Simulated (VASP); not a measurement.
V: single point with PBE

The system is V.

```
V
1.0
    -0.07565    2.04813    1.85486
     1.90213    0.02634    1.75288
     1.88239    1.92639    0.04608
V
1
Direct
  0.00000 0.00000 0.00000
```

```
Program                : VASP 6.6.1
Task                   : single point
Functional             : PBE
Potentials or basis    : VASP PAW PBE potentials, release 64 (V_sv)
Cutoff                 : 520 eV
k mesh                 : 10 × 10 × 10
Occupations            : fermi-dirac, width 0.05 eV
Spin                   : collinear spin, ferromagnetic start
Starting moments       : [3.0] μB
Fixed moment           : 3 μB
Dipole correction      : no
Further INCAR settings : ALGO = Normal; EDIFF = 1e-06; NBANDS = 16
```

```json
{"Pressure": "42.9 GPa", "Net moment": "3.00 μB per cell", "Site moments": "V +2.54 μB", "Valence electrons inside the program's atomic spheres": "V 11.73"}
```

Stress tensor (GPa, compression positive):
```
 40.87   5.93   5.71
  5.93  39.12 -12.72
  5.71 -12.72  48.76
```

Run time: 3.6 min on 1 thread of Intel Xeon 8259CL, with other jobs on the host, peak memory 0.27 GiB.

Caveat: the stress differs along the axes, from 39 to 49 GPa; the total moment is fixed, so each spin has its own Fermi level and the state may be an excited one.
